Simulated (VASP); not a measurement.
Here is a VASP 6.6.1 calculation.

Contents of INCAR:

```
SYSTEM = CsBr
PREC = Accurate
ENCUT = 500
EDIFF = 1E-6
ISMEAR = -1
SIGMA = 0.02
LREAL = .FALSE.
LASPH = .TRUE.
NELM = 120
ALGO = Normal
ISIF = 2
LWAVE = .FALSE.
LCHARG = .TRUE.
GGA = PE
LELF = .TRUE.
LVHAR = .TRUE.
NBANDS = 15
GGA_COMPAT = .FALSE.
```

KPOINTS

```
regular mesh
0
G
  6 6 6
  0 0 0
```

POSCAR

```
CsBr
1.0
    0.0000000000      3.6569615781      3.6569615781
    3.6569615781      0.0000000000      3.6569615781
    3.6569615781      3.6569615781      0.0000000000
Cs Br
1 1
Direct
    0.0000000000      0.0000000000      0.0000000000
    0.5000000000      0.5000000000      0.5000000000
```

Potentials or basis: VASP PAW PBE potentials, release 64 (Cs_sv, Br).

Run with:

```sh
$ cat potpaw_PBE.64/Cs_sv/POTCAR potpaw_PBE.64/Br/POTCAR > POTCAR
$ mpirun -np 1 vasp_std > vasp.out
```

Question: Predict the band gap on the k mesh.

Answer: 4.34 eV.

Question: Predict the pressure.

Answer: 0.4 GPa.

Caveat: the structure was generated, so it needn't be the stable form of CsBr; spin-orbit coupling is left out, which moves the levels of the heavy elements.

Run time: the PBE single point behind this (2 atoms in its input) took 45 s on one MPI rank of Intel Xeon 8259CL. The host was shared with other jobs.
